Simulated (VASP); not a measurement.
A run of VASP 6.6.1 is set up as follows.

Contents of INCAR:

```
ALGO = Normal
EDIFF = 1E-7
EDIFFG = -0.005
ENCUT = 600
GGA = CA
GGA_COMPAT = False
IBRION = 2
ISIF = 3
ISMEAR = -1
LASPH = True
LCHARG = False
LREAL = False
LWAVE = False
NELM = 120
NELMIN = 4
NSW = 60
PREC = Accurate
PSTRESS = 930.0
SIGMA = 0.1
```

File KPOINTS:

```
k-points
0
Gamma
  18 18 18
```

POSCAR

```
F
1.0
    1.8234809397      0.0000000000      0.0000000000
    0.0000000000      1.8234809397      0.0000000000
    0.0000000000      0.0000000000      1.8234809397
F
1
Direct
    0.0000000000      0.0000000000      0.0000000000
```

Potentials or basis: VASP PAW LDA potentials, release 64 (F).

Run with:

```bash
$ cat potpaw_LDA.64/F/POTCAR > POTCAR
$ mpirun -np 1 vasp_std > vasp.out
```

Question: Predict the space group after relaxing (to 0.1 Å).

Answer: Pm-3m (No. 221).

Question: Estimate the relaxed cell.

Answer: a = 1.850 Å, b = 1.850 Å, c = 1.850 Å, α = 90.00°, β = 90.00°, γ = 90.00°.

Question: What does it give for the band gap on the k mesh?

Answer: Zero (an odd number of electrons rules out a gap without spin polarisation).

Final structure:
```cif
data_structure
_symmetry_space_group_name_H-M 'P 1'
_symmetry_Int_Tables_number 1
_cell_length_a 1.8505
_cell_length_b 1.8505
_cell_length_c 1.8505
_cell_angle_alpha 90.000
_cell_angle_beta 90.000
_cell_angle_gamma 90.000
_cell_volume 6.34
loop_
_atom_site_label
_atom_site_type_symbol
_atom_site_fract_x
_atom_site_fract_y
_atom_site_fract_z
_atom_site_occupancy
F1 F 0.00000 0.00000 0.00000 1
```

Caveat: an odd number of electrons without spin polarisation forces a metal; a magnetic or distorted state may lie lower.

Run time: the LDA cell relaxation behind this took 12 s (wall time) on one MPI rank of Intel Xeon 8481C. The host was shared with other jobs.
